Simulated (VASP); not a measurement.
# InP: single point with PBE

The system is InP, a slab with vacuum.

```
CELL_PARAMETERS angstrom
4.02600 0.00000 0.00000
-2.01300 3.48662 0.00000
0.00000 0.00000 28.00000
ATOMIC_POSITIONS crystal
In 0.33333 0.66667 0.50766
P 0.66667 0.33333 0.49234
```

```json
{
  "Program": "VASP 6.6.1",
  "Task": "single point",
  "Functional": "PBE",
  "Potentials or basis": "VASP PAW PBE potentials, release 64 (In_d, P)",
  "Cutoff": "400 eV",
  "k mesh": "9 × 9 × 1",
  "Occupations": "gaussian, width 0.02 eV",
  "Spin": "no spin polarisation",
  "Dipole correction": "yes",
  "Further INCAR settings": "ALGO = Normal; EDIFF = 1e-06; NBANDS = 16; NELMDL = -8"
}
```

```yaml
Largest_force: 0.428 eV/Å
Band_gap_on_the_k_mesh: 1.83 eV
```

Forces on the atoms (eV/Å):
```
In   0.000  0.000  0.428
P    0.000  0.000 -0.428
```

Levels at points of the mesh, in eV from the valence-band top:
| k point | band 5 | band 6 | band 7 | band 8 | band 9 | band 10 | band 11 | band 12 | band 13 | band 14 |
| --- | --- | --- | --- | --- | --- | --- | --- | --- | --- | --- |
| (0.00, 0.00, 0.00) | -13.86 | -10.51 | -2.17 | 0.00 | 0.00 | 1.83 | 3.70 | 4.79 | 5.11 | 5.27 |

Wall time 95 s on 1 thread of Intel Xeon 8481C (shared host), peak memory 0.39 GiB.

Caveat: spin-orbit coupling is left out, which moves the levels of the heavy elements.
